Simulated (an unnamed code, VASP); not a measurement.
# Two plane-wave programs on CrO2

```
CELL_PARAMETERS angstrom
2.59933 0.00000 0.00000
-1.29966 2.25108 0.00000
0.00000 0.00000 13.72642
ATOMIC_POSITIONS crystal
Cr 0.33333 0.66667 0.00000
O 0.66667 0.33333 0.91658
O 0.66667 0.33333 0.08342
```

Alike in both runs: functional r2SCAN; k mesh 15 × 15 × 4; occupations gaussian, width 0.02 eV; no spin polarisation.

The unnamed code relaxed the structure, and its values are those at the end. VASP's run is a single point on that final structure, the one shown.

|  | VASP | unnamed code |
| --- | --- | --- |
| version | VASP 6.6.1 | unnamed code |
| potentials or method | VASP PAW PBE potentials, release 64 (Cr_sv, O) | scalar-relativistic, plane waves, PAW |
| plane-wave cutoff (eV) | 770 | 500 |
| valence electrons in the cell | 26 | 26 |

```csv
,VASP,unnamed code,unnamed code less VASP
gap on the k mesh at the Fermi level (eV),0.42,0.43,+0.009
least direct gap on the mesh (eV),1.69,1.69,-0.001
rms of the force components (eV/Å),0.010,0.001,-0.0083
```

VASP's potentials were made for PBE, not for r2SCAN.

Time and hardware:

|  | unnamed code | VASP |
| --- | --- | --- |
| wall time | 233 s | not given |
| run on | 1 thread | 1 core |
| processor | not recorded | AMD EPYC 9R45 (Zen 5) |
| launch command | `dft run input.yaml --threads 1 --pin off --max-ram 1331MiB --backend cpu --events-out ev --progress --plain --runs-dir out` | `mpirun -np 1 vasp_std > vasp.out` |

Each time is that of a single run on a shared host, so it is rough. The unnamed code's time covers its whole relaxation, of 4 steps. The unnamed code was a development build. These times show the scale of the cost.
